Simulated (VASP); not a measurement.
# Be3H (P-3) in VASP: notebook

The runs below take Be3H through relaxation of cell and atoms, with PBE.

Everything below comes from runs of VASP 6.6.1. Logs are shortened: lines on timing, memory, paths and dates and some standing lists are left out, and cuts for length are marked.

## (1) The cell of the first run

The structure is trigonal, space group P-3 (No. 147). Conventional cell: a = 4.458 Å, b = 4.458 Å, c = 4.095 Å, α = 90.00°, β = 90.00°, γ = 120.00°. Be (site symmetry 1) has 4 Be at 1.67 to 1.81 Å and 2 H at 1.72 to 2.04 Å within 2.2 Å. Within 2.3 Å of H (site symmetry 3) lie 6 Be at 1.72 to 2.04 Å.

The cell was generated, and may not be a known phase.

## (2) Relaxation of cell and atoms, PBE

Input file INCAR:

```
SYSTEM = Be3H
PREC = Accurate
ENCUT = 1230
EDIFF = 1E-7
ISMEAR = 0
SIGMA = 0.1
LREAL = .FALSE.
LASPH = .TRUE.
NELM = 120
ALGO = Normal
ISIF = 3
LWAVE = .FALSE.
LCHARG = .FALSE.
GGA = PE
IBRION = 2
NSW = 90
EDIFFG = -0.04
GGA_COMPAT = .FALSE.
NELMIN = 4
```

Input file KPOINTS:

```
regular mesh
0
G
  6 6 4
  0 0 0
```

Input file POSCAR:

```
Be3H
1.0
    4.4580536415      0.0000000000      0.0000000000
   -2.2290268207      3.8607877050      0.0000000000
    0.0000000000      0.0000000000      4.0950075856
Be H
6 2
Direct
    0.0353042579      0.2500000000      0.1583078415
    0.7500000000      0.7853042579      0.1583078415
    0.2146957421      0.9646957421      0.1583078415
    0.7853042579      0.0353042579      0.8416921585
    0.2500000000      0.2146957421      0.8416921585
    0.9646957421      0.7500000000      0.8416921585
    0.3333333333      0.6666666667      0.0475870802
    0.6666666667      0.3333333333      0.9524129198
```

Potentials or basis: VASP PAW PBE potentials, release 64 (Be, H_h).

Run with:

```sh
> cat potpaw_PBE.64/Be/POTCAR potpaw_PBE.64/H_h/POTCAR > POTCAR
> mpirun -np 1 vasp_std > vasp.out
```

OUTCAR:

```text
SYSTEM = Be3H
   PREC = Accurate
   ENCUT = 1230
   EDIFF = 1E-7
   ISMEAR = 0
   LREAL = .FALSE.
   LASPH = .TRUE.
   NELM = 120
   ISIF = 3
   GGA = PE
   IBRION = 2
   NSW = 90
   EDIFFG = -0.04
   NELMIN = 4

 ion  position               nearest neighbor table
   1  0.035  0.250  0.158-   5 1.67   4 1.67   3 1.81   2 1.81
   2  0.750  0.785  0.158-   6 1.67   4 1.67   3 1.81   1 1.81
   3  0.215  0.965  0.158-   5 1.67   6 1.67   1 1.81   2 1.81
   4  0.785  0.035  0.842-   2 1.67   1 1.67   6 1.81   5 1.81
   5  0.250  0.215  0.842-   1 1.67   3 1.67   4 1.81   6 1.81
   6  0.965  0.750  0.842-   2 1.67   3 1.67   4 1.81   5 1.81
   7  0.333  0.667  0.048-
   8  0.667  0.333  0.952-

  LATTYP: Found a hexagonal cell.
 ALAT       =     4.4580536415
 C/A-ratio  =     0.9185640001

  Lattice vectors:

 A1 = (   4.4580536415,   0.0000000000,   0.0000000000)
 A2 = (  -2.2290268207,   3.8607877050,   0.0000000000)
 A3 = (   0.0000000000,   0.0000000000,   4.0950075856)

Analysis of symmetry for initial positions (statically):
=====================================================================
 Subroutine PRICEL returns:
 Original cell was already a primitive cell.

 Routine SETGRP: Setting up the symmetry group for a
 hexagonal supercell.

 Subroutine GETGRP returns: Found  6 space group operations
 (whereof  6 operations were pure point group operations)
 out of a pool of 24 trial point group operations.

The static configuration has the point symmetry S_6 .

Analysis of symmetry for dynamics (positions and initial velocities):
=====================================================================
 Subroutine PRICEL returns:
 Original cell was already a primitive cell.

 Routine SETGRP: Setting up the symmetry group for a
 hexagonal supercell.

 Subroutine GETGRP returns: Found  6 space group operations
 (whereof  6 operations were pure point group operations)
 out of a pool of 24 trial point group operations.

The dynamic configuration has the point symmetry S_6 .

 Subroutine INISYM returns: Found  6 space group operations
 (whereof  6 operations are pure point group operations),
 and found     1 'primitive' translations

----------------------------------------------------------------------------------------

                                     Primitive cell

  volume of cell :      70.4816

  direct lattice vectors                    reciprocal lattice vectors
     4.458053642  0.000000000  0.000000000     0.224313138  0.129507250  0.000000000
    -2.229026821  3.860787705  0.000000000     0.000000000  0.259014501  0.000000000
     0.000000000  0.000000000  4.095007586     0.000000000  0.000000000  0.244199792

  length of vectors
     4.458053642  4.458053641  4.095007586     0.259014501  0.259014501  0.244199792

  position of ions in fractional coordinates (direct lattice)
     0.035304258  0.250000000  0.158307841
     0.750000000  0.785304258  0.158307841
     0.214695742  0.964695742  0.158307841
     0.785304258  0.035304258  0.841692159
     0.250000000  0.214695742  0.841692159
     0.964695742  0.750000000  0.841692159
     0.333333333  0.666666667  0.047587080
     0.666666667  0.333333333  0.952412920

  ion indices of the primitive-cell ions
   primitive index   ion index
                 1           1
                 2           2
                 3           3
                 4           4
                 5           5
                 6           6
                 7           7
                 8           8

----------------------------------------------------------------------------------------

 KPOINTS: regular mesh

Automatic generation of k-mesh.
 Grid dimensions read from file:
 generate k-points for:    6    6    4

 Generating k-lattice:

  Cartesian coordinates                     Fractional coordinates (reciprocal lattice)
     0.037385523  0.021584542  0.000000000     0.166666667 -0.000000000  0.000000000
     0.000000000  0.043169083  0.000000000     0.000000000  0.166666667  0.000000000
     0.000000000  0.000000000  0.061049948     0.000000000  0.000000000  0.250000000

  Length of vectors
     0.043169083  0.043169083  0.061049948

  Shift w.r.t. Gamma in fractional coordinates (k-lattice)
     0.000000000  0.000000000  0.000000000

 Subroutine IBZKPT returns following result:
 ===========================================

 Found     30 irreducible k-points:

 Following reciprocal coordinates:
            Coordinates               Weight
  0.000000  0.000000  0.000000      1.000000
  0.166667  0.000000  0.000000      6.000000
  0.333333  0.000000  0.000000      6.000000
  0.500000  0.000000  0.000000      3.000000
  0.166667  0.166667  0.000000      6.000000
  0.333333  0.166667  0.000000      6.000000
[... 16 lines left out ...]
  0.000000  0.000000  0.500000      1.000000
  0.166667  0.000000  0.500000      6.000000
 [... further k-points ...]
   k-points           NKPTS =     30   k-points in BZ     NKDIM =     30   number of bands    NBANDS=     12
   number of dos      NEDOS =    301   number of ions     NIONS =      8
   total plane-waves  NPLWV = 139968
   dimension x,y,z NGX =    54 NGY =   54 NGZ =   48
   dimension x,y,z NGXF=   108 NGYF=  108 NGZF=   96
   ions per type =               6   2
   NGX,Y,Z   is equivalent  to a cutoff of  20.14, 20.14, 19.49 a.u.
   NGXF,Y,Z  is equivalent  to a cutoff of  40.27, 40.27, 38.97 a.u.
 SYSTEM =  Be3H
   PREC   = accura    normal or accurate (medium, high low for compatibility)
   ISTART =      0    job   : 0-new  1-cont  2-samecut
   ICHARG =      2    charge: 1-file 2-atom 10-const
   ISPIN  =      1    spin polarized calculation?
   LNONCOLLINEAR =      F non collinear calculations
   LSORBIT =      F    spin-orbit coupling
   LASPH  =      T    aspherical Exc in radial PAW
   ENCUT  = 1230.0 eV  90.40 Ry    9.51 a.u.  12.75 12.75 11.71*2*pi/ulx,y,z
   NELM   =    120;   NELMIN=  4; NELMDL= -5     # of ELM steps
   EDIFF  = 0.1E-06   stopping-criterion for ELM
   LREAL  =      F    real-space projection
   EDIFFG = -.4E-01   stopping-criterion for IOM
   NSW    =     90    number of steps for IOM
   IBRION =      2    ionic relax: 0-MD 1-quasi-New 2-CG
   NFREE  =      1    steps in history (QN), initial steepest desc. (CG)
   ISIF   =      3    stress and relaxation
   ISYM   =      2    0-nonsym 1-usesym 2-fastsym
   POTIM  = 0.5000    time-step for ionic-motion
   TEBEG  =    0.0;   TEEND  =   0.0 temperature during run
   PSTRESS=    0.0 pullay stress
   NELECT =      14.0000    total number of electrons
   NUPDOWN=      -1.0000    fix difference up-down
   EMIN   =  10.00;   EMAX   =-10.00  energy-range for DOS
   EFERMI =   0.00;   METHOD = LEGACY
   ISMEAR =     0;   SIGMA  =   0.10  broadening in eV -4-tet -1-fermi 0-gaus
   EFERMI_NEDOS =   21; number of points for ismear=-14 and -15
   IALGO  =     38    algorithm
   IMIX   =      4    mixing-type and parameters
     AMIX     =   0.40;   BMIX     =  1.00
     AMIX_MAG =   1.60;   BMIX_MAG =  1.00
  volume/ion in A,a.u.               =       8.81        59.45
  Fermi-wavevector in a.u.,A,eV,Ry     =   0.955195  1.805057 12.413931  0.912398
  Thomas-Fermi vector in A             =   2.084011
   LORBIT       =      0    0 simple, 1 ext, 2 COOP (PROOUT), +10 PAW based schemes
   GGA     = PE    functional components
   LHFCALC =     F    Hartree Fock is set to
   AEXX    =    0.0000 exact exchange contribution
   IVDW    =     0    specifies the selected vdW correction
   LEPSILON=     F    determine dielectric tensor
   LRPA    =     F    only Hartree local field effects (RPA)
 conjugate gradient relaxation of ions
 non-spin polarized calculation
 Gauss-broadening in eV      SIGMA  =   0.10
  energy-cutoff  :     1230.00
  volume of cell :       70.48
 maximum number of plane-waves:      6941
 NGX is ok and might be reduce to    54

--------------------------------------- Ionic step        1  -------------------------------------------

 number of electron      14.0000000 magnetization

 Free energy of the ion-electron system (eV)
  ---------------------------------------------------
  ext. energy  EPLUGINS =         0.00000000
  ---------------------------------------------------
  free energy    TOTEN  =       -16.68394460 eV

  energy without entropy =      -16.67652053  energy(sigma->0) =      -16.68023257

------------------------ aborting loop because EDIFF is reached ----------------------------------------

  FORCE on cell =-STRESS in cart. coord.  units (eV):
  Direction    XX          YY          ZZ          XY          YZ          ZX
  --------------------------------------------------------------------------------------
  -------------------------------------------------------------------------------------
  Total       14.0690256     14.0690256     17.5568893      0.0000018      0.0000000      0.0000000
  in kB      319.8148899    319.8148899    399.1004631      0.0000416      0.0000000      0.0000000
  external PRESSURE =     346.2434143 kB  Pullay stress =       0.0000000 kB
[... 834 lines left out ...]
 k-point    24 :       0.1667    0.0000    0.5000
  band No.  band energies     occupation
      1      -5.9990      2.00000
      2      -2.7895      2.00000
      3      -1.5626      2.00000
      4      -0.4678      2.00000
      5       1.9818      2.00000
      6       2.4734      2.00000
      7       3.0148      2.00000
      8       3.7308      1.99871
      9       5.0593      0.00000
     10       6.2854      0.00000
     11       7.0587      0.00000
     12       7.5432      0.00000

 [... further k-points ...]

[... ionic steps 4 to 21 ...]

--------------------------------------- Ionic step       22  -------------------------------------------

 number of electron      14.0000000 magnetization

------------------------ aborting loop because EDIFF is reached ----------------------------------------

  FORCE on cell =-STRESS in cart. coord.  units (eV):
  Direction    XX          YY          ZZ          XY          YZ          ZX
  --------------------------------------------------------------------------------------
  -------------------------------------------------------------------------------------
  Total        0.1504090      0.1504090      0.3541468      0.0000006      0.0000000      0.0000000
  in kB        4.0374111      4.0374111      9.5063178      0.0000165      0.0000000      0.0000000
  external PRESSURE =       5.8603800 kB  Pullay stress =       0.0000000 kB
[... 69 lines left out ...]
  energy  without entropy=      -26.2043158511  energy(sigma->0) =      -26.20745146

--------------------------------------- Ionic step       24  -------------------------------------------

 number of electron      14.0000000 magnetization

 Free energy of the ion-electron system (eV)
  ---------------------------------------------------
  ext. energy  EPLUGINS =         0.00000000
  ---------------------------------------------------
  free energy    TOTEN  =       -26.21181420 eV

  energy without entropy =      -26.20668298  energy(sigma->0) =      -26.20924859

 E-fermi :   5.2015     XC(G=0): -10.1389

 val. band max:        5.1783583804   @ k =  -0.1667   0.5000   0.2500
 cond. band min:       5.2765406194   @ k =   0.1667   0.0000   0.2500
 fundamental gap:      0.0981822390
 Fermi energy:         5.2015438287

 k-point     1 :       0.0000    0.0000    0.0000
  band No.  band energies     occupation
      1      -6.2243      2.00000
      2      -1.1727      2.00000
      3      -0.2341      2.00000
      4       2.5371      2.00000
      5       3.1164      2.00000
      6       3.1164      2.00000
      7       3.9436      2.00000
      8       3.9436      2.00000
      9       7.4741      0.00000
     10      10.0919      0.00000
     11      10.0919      0.00000
     12      11.4778      0.00000
[... 380 lines left out ...]
  FREE ENERGIE OF THE ION-ELECTRON SYSTEM (eV)
  ---------------------------------------------------
  free  energy   TOTEN  =       -26.2118141970 eV

  energy  without entropy=      -26.2066829799  energy(sigma->0) =      -26.20924859

 reached required accuracy - stopping structural energy minimisation
```

Wall time 34 min (1 thread of Intel Xeon Platinum 8259CL at 2.50GHz (Skylake/Cascade Lake), shared host); peak memory 0.44 GiB.

Results:

* Free energy: -26.2118 eV
* Relaxed volume: 7.58 Å³/atom
* Relaxed cell: a = 4.426 Å, b = 4.426 Å, c = 3.574 Å, α = 90.00°, β = 90.00°, γ = 120.00°
* Space group after relaxing (to 0.1 Å): P-3 (No. 147)
* Energy gained by relaxing: 1191.0 meV/atom
* Ionic steps: 24
* Pressure after relaxing: -0.4 GPa
* Largest force after relaxing: 0.038 eV/Å
* Band gap on the k mesh: zero (bands 7 and 8 overlap by 2.32 eV)

Forces on the atoms (eV/Å):
```
Be   0.011 -0.013 -0.019
Be   0.005  0.016 -0.019
Be  -0.016 -0.003 -0.019
Be   0.016  0.003  0.019
Be  -0.005 -0.016  0.019
Be  -0.011  0.013  0.019
H    0.000  0.000  0.038
H    0.000  0.000 -0.038
```

Stress tensor (GPa, compression positive):
```
-0.66  0.00  0.00
 0.00 -0.66  0.00
 0.00  0.00  0.21
```

Step by step:
| step | energy change (eV) | largest force (eV/Å) | pressure (GPa) | volume (Å³) |
| --- | --- | --- | --- | --- |
| 1 | 0.0000 | 8.8857 | 34.62 | 70.48 |
| 2 | -6.0561 | 0.5294 | -20.00 | 91.73 |
| 3 | -6.6848 | 0.8357 | -12.84 | 83.19 |
| 4 | -7.5789 | 0.9793 | -10.49 | 74.86 |
| 5 | -8.6639 | 1.3573 | 5.36 | 58.11 |
| 6 | -9.1849 | 0.8307 | 8.50 | 55.09 |
| 7 | -9.2389 | 0.6390 | 11.12 | 53.81 |
| 8 | -9.4616 | 0.2566 | 3.26 | 57.00 |
| 9 | -9.4803 | 0.1893 | 0.43 | 58.44 |
| 10 | -9.4804 | 0.1778 | 0.60 | 58.34 |
| 11 | -9.4903 | 0.1198 | 0.00 | 58.66 |
| 12 | -9.4964 | 0.1075 | -0.99 | 59.21 |
| 13 | -9.5039 | 0.0860 | -0.53 | 58.96 |
| 14 | -9.5085 | 0.0645 | 0.24 | 58.56 |
| 15 | -9.5115 | 0.0463 | 0.14 | 58.64 |
| 16 | -9.5130 | 0.0566 | 0.00 | 58.75 |
| 17 | -9.5146 | 0.0503 | 0.08 | 58.81 |
| 18 | -9.5147 | 0.0490 | 0.10 | 58.82 |
| 19 | -9.5165 | 0.0414 | 0.16 | 58.93 |
| 20 | -9.5210 | 0.0430 | 0.34 | 59.26 |
| 21 | -9.5243 | 0.0821 | 0.69 | 59.90 |
| 22 | -9.5245 | 0.0611 | 0.59 | 59.69 |
| 23 | -9.5266 | 0.0431 | 0.20 | 60.06 |
| 24 | -9.5279 | 0.0382 | -0.37 | 60.64 |

Final structure:
```
Be H
1.0
     4.42610    0.00000    0.00000
    -2.21305    3.83311    0.00000
     0.00000    0.00000    3.57411
Be H
6 2
Direct
  0.08064 0.33571 0.26139
  0.66429 0.74493 0.26139
  0.25507 0.91936 0.26139
  0.74493 0.08064 0.73861
  0.33571 0.25507 0.73861
  0.91936 0.66429 0.73861
  0.33333 0.66667 0.04840
  0.66667 0.33333 0.95160
```

Caveat: the k points lie up to 0.44 Å⁻¹ apart in the final cell, too coarse for converged energies and pressures of a metal.

## (3) Relaxation of cell and atoms, PBE

This run uses another cell than the first one, of 7.56 Å³/atom.

Input file INCAR:

```
SYSTEM = Be3H
PREC = Accurate
ENCUT = 1230
EDIFF = 1E-7
ISMEAR = 0
SIGMA = 0.1
LREAL = .False.
LASPH = .True.
NELM = 120
ALGO = Normal
ISIF = 3
LWAVE = .False.
LCHARG = .False.
GGA = PE
IBRION = 2
NSW = 90
EDIFFG = -0.04
GGA_COMPAT = .False.
NELMIN = 4
```

Input file KPOINTS:

```
Automatic mesh
0
Gamma
  6 6 6
  0 0 0
```

Input file POSCAR:

```
Be3H
1.0
    4.4146067217      0.0000000000      0.0000000000
   -2.2073033608      3.8231615687      0.0000000000
    0.0000000000      0.0000000000      3.5826029977
Be H
6 2
Direct
    0.0815110678      0.3344273318      0.2607988566
    0.6655726682      0.7470837360      0.2607988566
    0.2529162640      0.9184889322      0.2607988566
    0.7470837360      0.0815110678      0.7392011434
    0.3344273318      0.2529162640      0.7392011434
    0.9184889322      0.6655726682      0.7392011434
    0.3333333333      0.6666666667      0.0512671910
    0.6666666667      0.3333333333      0.9487328090
```

Potentials or basis: VASP PAW PBE potentials, release 64 (Be, H_h).

Run with:

```sh
> cat potpaw_PBE.64/Be/POTCAR potpaw_PBE.64/H_h/POTCAR > POTCAR
> mpirun -np 1 vasp_std > vasp.out
```

It took 6.2 min on 1 thread of Intel Xeon 6975P-C (Granite Rapids), shared host; peak memory 0.39 GiB.

The run converged. Its results:

```
Free energy                           : -26.2423 eV
Relaxed volume                        : 7.31 Å³/atom
Relaxed cell                          : a = 4.348 Å, b = 4.348 Å, c = 3.573 Å, α = 90.00°, β = 90.00°, γ = 120.00°
Space group after relaxing (to 0.1 Å) : P-3 (No. 147)
Energy gained by relaxing             : 4.1 meV/atom
Ionic steps                           : 12
Pressure after relaxing               : 0.2 GPa
Largest force after relaxing          : 0.034 eV/Å
Band gap on the k mesh                : zero (bands 7 and 8 overlap by 3.10 eV)
```

Forces in eV/Å, atoms in the order of the input:
```
Be  -0.010 -0.026  0.019
Be   0.028  0.004  0.019
Be  -0.018  0.022  0.019
Be   0.018 -0.022 -0.019
Be  -0.028 -0.004 -0.019
Be   0.010  0.026 -0.019
H    0.000  0.000 -0.004
H    0.000  0.000  0.004
```

Stress tensor (GPa, compression positive):
```
0.16 0.00 0.00
0.00 0.16 0.00
0.00 0.00 0.31
```

Step by step:
| step | energy change (eV) | largest force (eV/Å) | pressure (GPa) | volume (Å³) |
| --- | --- | --- | --- | --- |
| 1 | 0.0000 | 0.0825 | 0.00 | 60.47 |
| 2 | -0.0021 | 0.0774 | -0.12 | 60.46 |
| 3 | -0.0070 | 0.0755 | -0.45 | 60.46 |
| 4 | -0.0108 | 0.1261 | -1.08 | 60.45 |
| 5 | -0.0118 | 0.1218 | -1.06 | 60.41 |
| 6 | -0.0147 | 0.1094 | -1.01 | 60.27 |
| 7 | -0.0196 | 0.0859 | -0.91 | 60.00 |
| 8 | -0.0263 | 0.0529 | -0.67 | 59.47 |
| 9 | -0.0261 | 0.1097 | -0.05 | 58.40 |
| 10 | -0.0286 | 0.0659 | -0.39 | 58.94 |
| 11 | -0.0306 | 0.0529 | -0.22 | 58.81 |
| 12 | -0.0329 | 0.0342 | 0.21 | 58.49 |

Final structure:
```
Be H
1.0
     4.34811    0.00000    0.00000
    -2.17406    3.76558    0.00000
     0.00000    0.00000    3.57251
Be H
6 2
Direct
  0.05783 0.33659 0.25972
  0.66341 0.72123 0.25972
  0.27877 0.94217 0.25972
  0.72123 0.05783 0.74028
  0.33659 0.27877 0.74028
  0.94217 0.66341 0.74028
  0.33333 0.66667 0.03704
  0.66667 0.33333 0.96296
```

Levels at points of the mesh, in eV from the Fermi level:
| k point | band 5 | band 6 | band 7 | band 8 | band 9 | band 10 |
| --- | --- | --- | --- | --- | --- | --- |
| (0.00, 0.00, 0.00) | -2.37 | -2.37 | -1.64 | -1.64 | 1.64 | 4.85 |
| (0.50, 0.00, 0.00) | -2.03 | -1.32 | 0.74 | 1.15 | 2.97 | 3.05 |
| (0.00, 0.00, 0.50) | -1.79 | -1.79 | -1.53 | -1.53 | -0.32 | 1.27 |
| (0.50, 0.00, 0.50) | -4.80 | -3.61 | -0.92 | -0.56 | 4.40 | 5.23 |

The gap in the log of VASP goes by the Fermi energy; the results here count the filled bands.